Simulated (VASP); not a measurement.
Wanted: the native input for a VASP 6.6.1 run.

* Task: single point
* Functional: PBE
* Potentials or basis: VASP PAW PBE potentials, release 64 (Eu, Cs_sv)
* Cutoff: 520 eV
* k mesh: 7 × 7 × 4
* Occupations: fermi-dirac, width 0.05 eV
* Spin: collinear spin, ferromagnetic start
* Starting moments: [7.0, 0.0] μB
* Dipole correction: no
* Further INCAR settings: ALGO = Normal; EDIFF = 1e-07; NBANDS = 24

The structure of CsEu lies in POSCAR:

```
CsEu
1.0
    4.4644198847      0.0000000000      0.0000000000
   -2.2322099423      3.8663010333      0.0000000000
    0.0000000000      0.0000000000      8.0086310000
Eu Cs
1 1
Direct
    0.6666666667      0.3333333333      0.0000000000
    0.0000000000      0.0000000000      0.5000000000
```

One way to write it, as run:

INCAR

```
SYSTEM = CsEu
  ALGO = Normal
  EDIFF = 1E-7
  ENCUT = 520
  GGA = PE
  ISIF = 2
  ISMEAR = -1
  ISPIN = 2
  LASPH = .True.
  LCHARG = .False.
  LMAXMIX = 6
  LORBIT = 11
  LREAL = .False.
  LWAVE = .False.
  MAGMOM = 7 0
  NBANDS = 24
  NELM = 150
  PREC = Accurate
  SIGMA = 0.05
```

KPOINTS

```
k-points
0
Gamma
  7 7 4
  0 0 0
```

Potentials or basis: VASP PAW PBE potentials, release 64 (Eu, Cs_sv).

Launch:

```sh
$ cat potpaw_PBE.64/Eu/POTCAR potpaw_PBE.64/Cs_sv/POTCAR > POTCAR
$ mpirun -np 1 vasp_std > vasp.out
```

It gave:

```yaml
Pressure: -0.3 GPa
Net_moment: 7.72 μB per cell
Site_moments: Eu +6.77; Cs +0.02 μB
Valence_electrons_inside_the_program's_atomic_spheres: Eu 14.73; Cs 6.55
```

Run time: 5.1 min on 1 thread of Oxide Virtual Turin-like Processor, with other jobs on the host, peak memory 0.39 GiB.
